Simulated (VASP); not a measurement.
# PbO (P4/nmm) in VASP: single point with PBE

Aim: the single point of PbO with PBE.

All numbers are computed with VASP 6.6.1; they aren't measurements. Logs are shortened: lines on timing, memory, paths and dates and some standing lists are left out, and cuts for length are marked.

## Step 1: The cell of the first run

The structure is tetragonal, space group P4/nmm (No. 129). The conventional cell has a = 4.056 Å, b = 4.056 Å, c = 5.609 Å, α = 90.00°, β = 90.00°, γ = 90.00°. Within 3.1 Å of Pb (site symmetry 4mm) lie 4 O at 2.35 Å. O (site symmetry -4m2) has 4 Pb at 2.35 Å and 4 O at 2.87 Å within 3.1 Å.

## Step 2: Single point, PBE

File INCAR:

```
PREC = Accurate
ENCUT = 600
EDIFF = 1E-6
ISMEAR = 0
SIGMA = 0.02
LREAL = False
LASPH = True
NELM = 120
ALGO = Normal
ISIF = 2
LWAVE = False
LCHARG = False
GGA = PE
NBANDS = 28
GGA_COMPAT = False
```

File KPOINTS:

```
regular mesh
0
Gamma
  10 10 8
```

File POSCAR:

```
PbO
1.0
    4.0563650782      0.0000000000      0.0000000000
    0.0000000000      4.0563650782      0.0000000000
    0.0000000000      0.0000000000      5.6093577470
Pb O
2 2
Direct
    0.0000000000      0.5000000000      0.7878069705
    0.5000000000      0.0000000000      0.2121930295
    0.5000000000      0.5000000000      0.0000000000
    0.0000000000      0.0000000000      0.0000000000
```

Potentials or basis: VASP PAW PBE potentials, release 64 (Pb_d, O).

Run with:

```sh
$ cat potpaw_PBE.64/Pb_d/POTCAR potpaw_PBE.64/O/POTCAR > POTCAR
$ mpirun -np 1 vasp_std > vasp.out
```

OUTCAR:

```text
PREC = Accurate
   ENCUT = 600
   EDIFF = 1E-6
   ISMEAR = 0
   LREAL = False
   LASPH = True
   NELM = 120
   ISIF = 2
   GGA = PE

 ion  position               nearest neighbor table
   1  0.000  0.500  0.788-   3 2.35   4 2.35   4 2.35   3 2.35   2 3.73   2 3.73   2 3.73   2 3.73

   2  0.500  0.000  0.212-   3 2.35   4 2.35   3 2.35   4 2.35   1 3.73   1 3.73   1 3.73   1 3.73

   3  0.500  0.500  0.000-   1 2.35   2 2.35   2 2.35   1 2.35
   4  0.000  0.000  0.000-   1 2.35   2 2.35   1 2.35   2 2.35

  LATTYP: Found a simple tetragonal cell.
 ALAT       =     4.0563650782
 C/A-ratio  =     1.3828532785

  Lattice vectors:

 A1 = (   4.0563650782,   0.0000000000,   0.0000000000)
 A2 = (   0.0000000000,   4.0563650782,   0.0000000000)
 A3 = (   0.0000000000,   0.0000000000,   5.6093577470)

Analysis of symmetry for initial positions (statically):
=====================================================================
 Subroutine PRICEL returns:
 Original cell was already a primitive cell.

 Routine SETGRP: Setting up the symmetry group for a
 simple tetragonal supercell.

 Subroutine GETGRP returns: Found 16 space group operations
 (whereof  8 operations were pure point group operations)
 out of a pool of 16 trial point group operations.

The static configuration has the point symmetry D_2d.
 The point group associated with its full space group is D_4h.

Analysis of symmetry for dynamics (positions and initial velocities):
=====================================================================
 Subroutine PRICEL returns:
 Original cell was already a primitive cell.

 Routine SETGRP: Setting up the symmetry group for a
 simple tetragonal supercell.

 Subroutine GETGRP returns: Found 16 space group operations
 (whereof  8 operations were pure point group operations)
 out of a pool of 16 trial point group operations.

The dynamic configuration has the point symmetry D_2d.
 The point group associated with its full space group is D_4h.

 Subroutine INISYM returns: Found 16 space group operations
 (whereof  8 operations are pure point group operations),
 and found     1 'primitive' translations

----------------------------------------------------------------------------------------

                                     Primitive cell

  volume of cell :      92.2969

  direct lattice vectors                    reciprocal lattice vectors
     4.056365078  0.000000000  0.000000000     0.246526134  0.000000000  0.000000000
     0.000000000  4.056365078  0.000000000     0.000000000  0.246526134  0.000000000
     0.000000000  0.000000000  5.609357747     0.000000000  0.000000000  0.178273529

  length of vectors
     4.056365078  4.056365078  5.609357747     0.246526134  0.246526134  0.178273529

  position of ions in fractional coordinates (direct lattice)
     0.000000000  0.500000000  0.787806971
     0.500000000  0.000000000  0.212193029
     0.500000000  0.500000000  0.000000000
     0.000000000  0.000000000  0.000000000

  ion indices of the primitive-cell ions
   primitive index   ion index
                 1           1
                 2           2
                 3           3
                 4           4

----------------------------------------------------------------------------------------

 KPOINTS: regular mesh

Automatic generation of k-mesh.
 Grid dimensions read from file:
 generate k-points for:   10   10    8

 Generating k-lattice:

  Cartesian coordinates                     Fractional coordinates (reciprocal lattice)
     0.024652613  0.000000000  0.000000000     0.100000000  0.000000000  0.000000000
     0.000000000  0.024652613  0.000000000     0.000000000  0.100000000  0.000000000
     0.000000000  0.000000000  0.022284191     0.000000000  0.000000000  0.125000000

  Length of vectors
     0.024652613  0.024652613  0.022284191

  Shift w.r.t. Gamma in fractional coordinates (k-lattice)
     0.000000000  0.000000000  0.000000000

 Subroutine IBZKPT returns following result:
 ===========================================

 Found    105 irreducible k-points:

 Following reciprocal coordinates:
            Coordinates               Weight
  0.000000  0.000000  0.000000      1.000000
  0.100000  0.000000  0.000000      4.000000
  0.200000  0.000000  0.000000      4.000000
  0.300000  0.000000  0.000000      4.000000
  0.400000  0.000000  0.000000      4.000000
  0.500000  0.000000  0.000000      2.000000
[... 16 lines left out ...]
  0.100000  0.000000  0.125000      8.000000
  0.200000  0.000000  0.125000      8.000000
 [... further k-points ...]
   k-points           NKPTS =    105   k-points in BZ     NKDIM =    105   number of bands    NBANDS=     28
   number of dos      NEDOS =    301   number of ions     NIONS =      4
   total plane-waves  NPLWV =  49152
   dimension x,y,z NGX =    32 NGY =   32 NGZ =   48
   dimension x,y,z NGXF=    64 NGYF=   64 NGZF=   96
   ions per type =               2   2
   NGX,Y,Z   is equivalent  to a cutoff of  13.11, 13.11, 14.23 a.u.
   NGXF,Y,Z  is equivalent  to a cutoff of  26.23, 26.23, 28.45 a.u.
 SYSTEM =  unknown system
   PREC   = accura    normal or accurate (medium, high low for compatibility)
   ISTART =      0    job   : 0-new  1-cont  2-samecut
   ICHARG =      2    charge: 1-file 2-atom 10-const
   ISPIN  =      1    spin polarized calculation?
   LNONCOLLINEAR =      F non collinear calculations
   LSORBIT =      F    spin-orbit coupling
   LASPH  =      T    aspherical Exc in radial PAW
   ENCUT  =  600.0 eV  44.10 Ry    6.64 a.u.   8.10  8.10 11.20*2*pi/ulx,y,z
   NELM   =    120;   NELMIN=  2; NELMDL= -5     # of ELM steps
   EDIFF  = 0.1E-05   stopping-criterion for ELM
   LREAL  =      F    real-space projection
   EDIFFG = 0.1E-04   stopping-criterion for IOM
   NSW    =      0    number of steps for IOM
   IBRION =     -1    ionic relax: 0-MD 1-quasi-New 2-CG
   NFREE  =      0    steps in history (QN), initial steepest desc. (CG)
   ISIF   =      2    stress and relaxation
   ISYM   =      2    0-nonsym 1-usesym 2-fastsym
   POTIM  = 0.5000    time-step for ionic-motion
   TEBEG  =    0.0;   TEEND  =   0.0 temperature during run
   PSTRESS=    0.0 pullay stress
   NELECT =      40.0000    total number of electrons
   NUPDOWN=      -1.0000    fix difference up-down
   EMIN   =  10.00;   EMAX   =-10.00  energy-range for DOS
   EFERMI =   0.00;   METHOD = LEGACY
   ISMEAR =     0;   SIGMA  =   0.02  broadening in eV -4-tet -1-fermi 0-gaus
   EFERMI_NEDOS =   21; number of points for ismear=-14 and -15
   IALGO  =     38    algorithm
   IMIX   =      4    mixing-type and parameters
     AMIX     =   0.40;   BMIX     =  1.00
     AMIX_MAG =   1.60;   BMIX_MAG =  1.00
  volume/ion in A,a.u.               =      23.07       155.71
  Fermi-wavevector in a.u.,A,eV,Ry     =   1.238889  2.341161 20.882850  1.534846
  Thomas-Fermi vector in A             =   2.373395
   LORBIT       =      0    0 simple, 1 ext, 2 COOP (PROOUT), +10 PAW based schemes
   GGA     = PE    functional components
   LHFCALC =     F    Hartree Fock is set to
   AEXX    =    0.0000 exact exchange contribution
   IVDW    =     0    specifies the selected vdW correction
   LEPSILON=     F    determine dielectric tensor
   LRPA    =     F    only Hartree local field effects (RPA)
 non-spin polarized calculation
 Gauss-broadening in eV      SIGMA  =   0.02
  energy-cutoff  :      600.00
  volume of cell :       92.30
 maximum number of plane-waves:      3120
   NGX = 17   NGY = 17   NGZ = 23

 number of electron      40.0000020 magnetization

 Free energy of the ion-electron system (eV)
  ---------------------------------------------------
  ext. energy  EPLUGINS =         0.00000000
  ---------------------------------------------------
  free energy    TOTEN  =       -21.52216053 eV

  energy without entropy =      -21.52216053  energy(sigma->0) =      -21.52216053

 E-fermi :   3.8180     XC(G=0):  -8.9745

 val. band max:        3.7097110606   @ k =   0.1000   0.0000   0.0000
 cond. band min:       5.5134755619   @ k =   0.0000   0.0000   0.3750
 fundamental gap:      1.8037645013
 Fermi energy:         3.8179606909

 k-point     1 :       0.0000    0.0000    0.0000
  band No.  band energies     occupation
      1     -14.1961      2.00000
      2     -13.7988      2.00000
      3     -12.1494      2.00000
      4     -12.1494      2.00000
      5     -12.1024      2.00000
      6     -12.0942      2.00000
[... 20 lines left out ...]
     27      11.5189      0.00000
     28      12.1441      0.00000

 k-point     2 :       0.1000    0.0000    0.0000
  band No.  band energies     occupation
      1     -14.1794      2.00000
      2     -13.8037      2.00000
      3     -12.1472      2.00000
      4     -12.1440      2.00000
      5     -12.0972      2.00000
      6     -12.0892      2.00000
[... 20 lines left out ...]
     27      11.7300      0.00000
     28      12.7592      0.00000

 k-point     3 :       0.2000    0.0000    0.0000
  band No.  band energies     occupation
      1     -14.1342      2.00000
      2     -13.8197      2.00000
      3     -12.1411      2.00000
      4     -12.1291      2.00000
      5     -12.0814      2.00000
      6     -12.0724      2.00000
[... 20 lines left out ...]
     27      11.9458      0.00000
     28      13.9774      0.00000

 k-point     4 :       0.3000    0.0000    0.0000
  band No.  band energies     occupation
      1     -14.0723      2.00000
      2     -13.8485      2.00000
      3     -12.1317      2.00000
      4     -12.1087      2.00000
      5     -12.0693      2.00000
      6     -12.0567      2.00000
[... 20 lines left out ...]
     27      12.2333      0.00000
     28      14.9411      0.00000

 k-point     5 :       0.4000    0.0000    0.0000
  band No.  band energies     occupation
      1     -14.0060      2.00000
      2     -13.8905      2.00000
      3     -12.1197      2.00000
      4     -12.0885      2.00000
      5     -12.0883      2.00000
      6     -12.0580      2.00000
[... 20 lines left out ...]
     27      12.6568      0.00000
     28      14.1922      0.00000

 k-point     6 :       0.5000    0.0000    0.0000
  band No.  band energies     occupation
      1     -13.9439      2.00000
      2     -13.9439      2.00000
      3     -12.1054      2.00000
      4     -12.1054      2.00000
      5     -12.0705      2.00000
      6     -12.0705      2.00000
[... 463 lines left out ...]
      5     -11.9970      2.00000
      6     -11.9970      2.00000
[... 20 lines left out ...]
     27      11.6330      0.00000
     28      11.6330      0.00000

 k-point    22 :       0.0000    0.0000    0.1250
  band No.  band energies     occupation
      1     -14.1952      2.00000
      2     -13.7983      2.00000
      3     -12.1470      2.00000
      4     -12.1470      2.00000
      5     -12.1011      2.00000
      6     -12.0953      2.00000
[... 20 lines left out ...]
     27      11.1970      0.00000
     28      12.2164      0.00000

 k-point    23 :       0.1000    0.0000    0.1250
  band No.  band energies     occupation
      1     -14.1786      2.00000
      2     -13.8033      2.00000
      3     -12.1452      2.00000
      4     -12.1419      2.00000
      5     -12.0959      2.00000
      6     -12.0903      2.00000
[... 20 lines left out ...]
     27      11.5519      0.00000
     28      12.7487      0.00000

 k-point    24 :       0.2000    0.0000    0.1250
  band No.  band energies     occupation
      1     -14.1338      2.00000
      2     -13.8194      2.00000
      3     -12.1399      2.00000
      4     -12.1275      2.00000
      5     -12.0800      2.00000
      6     -12.0732      2.00000
[... 20 lines left out ...]
     27      11.9435      0.00000
     28      13.9229      0.00000

 [... further k-points ...]
[... 5 lines left out ...]
  --------------------------------------------------------------------------------------
  -------------------------------------------------------------------------------------
  Total        0.0147375      0.0147375      0.0110561      0.0000000      0.0000000      0.0000000
  in kB        0.2558277      0.2558277      0.1919225      0.0000000      0.0000000      0.0000000
  external PRESSURE =       0.2345260 kB  Pullay stress =       0.0000000 kB

 VOLUME and BASIS-vectors are now :
 -----------------------------------------------------------------------------
  energy-cutoff  :      600.00
  volume of cell :       92.30
      direct lattice vectors                 reciprocal lattice vectors
     4.056365078  0.000000000  0.000000000     0.246526134  0.000000000  0.000000000
     0.000000000  4.056365078  0.000000000     0.000000000  0.246526134  0.000000000
     0.000000000  0.000000000  5.609357747     0.000000000  0.000000000  0.178273529

 POSITION                                       TOTAL-FORCE (eV/Angst)
 -----------------------------------------------------------------------------------
      0.00000      2.02818      4.41909         0.000000      0.000000     -0.033130
      2.02818      0.00000      1.19027        -0.000000      0.000000      0.033130
      2.02818      2.02818      0.00000         0.000000     -0.000000      0.000000
      0.00000      0.00000      0.00000         0.000000      0.000000      0.000000
 -----------------------------------------------------------------------------------
    total drift:                                0.000000     -0.000000     -0.000000

  FREE ENERGIE OF THE ION-ELECTRON SYSTEM (eV)
  ---------------------------------------------------
  free  energy   TOTEN  =       -21.5221605331 eV

  energy  without entropy=      -21.5221605331  energy(sigma->0) =      -21.52216053
```

It took 6.5 min on 1 thread of Oxide Virtual Turin-like, shared host; peak memory 0.37 GiB.

Results:

```
Free energy            : -21.5222 eV
Pressure               : 0.0 GPa
Largest force          : 0.033 eV/Å
Band gap on the k mesh : 1.80 eV (least direct gap 1.90 eV)
```

Forces in eV/Å, atoms in the order of the input:
```
Pb   0.000  0.000 -0.033
Pb   0.000  0.000  0.033
O    0.000  0.000  0.000
O    0.000  0.000  0.000
```

Levels at points of the mesh, in eV from the valence-band top:
```tsv
k point	band 16	band 17	band 18	band 19	band 20	band 21	band 22	band 23	band 24	band 25
(0.00, 0.00, 0.00)	-3.87	-1.46	-1.45	-1.45	0.00	1.89	4.46	5.99	5.99	6.01
(0.50, 0.00, 0.00)	-2.92	-2.71	-2.71	-1.30	-1.30	3.14	3.14	5.69	5.69	6.66
(0.50, 0.50, 0.00)	-3.14	-1.57	-1.57	-0.84	-0.84	1.82	1.82	5.25	5.25	6.80
(0.00, 0.00, 0.50)	-3.81	-1.48	-1.46	-1.46	-0.75	1.81	4.28	4.55	4.55	7.88
(0.50, 0.00, 0.50)	-3.19	-2.69	-2.69	-0.88	-0.88	2.88	2.88	6.41	6.41	6.46
(0.50, 0.50, 0.50)	-3.33	-1.84	-1.84	-0.84	-0.84	3.74	3.74	3.97	3.97	5.56
```

Caveat: spin-orbit coupling is left out, which moves the levels of the heavy elements. A k mesh can miss the band edges.
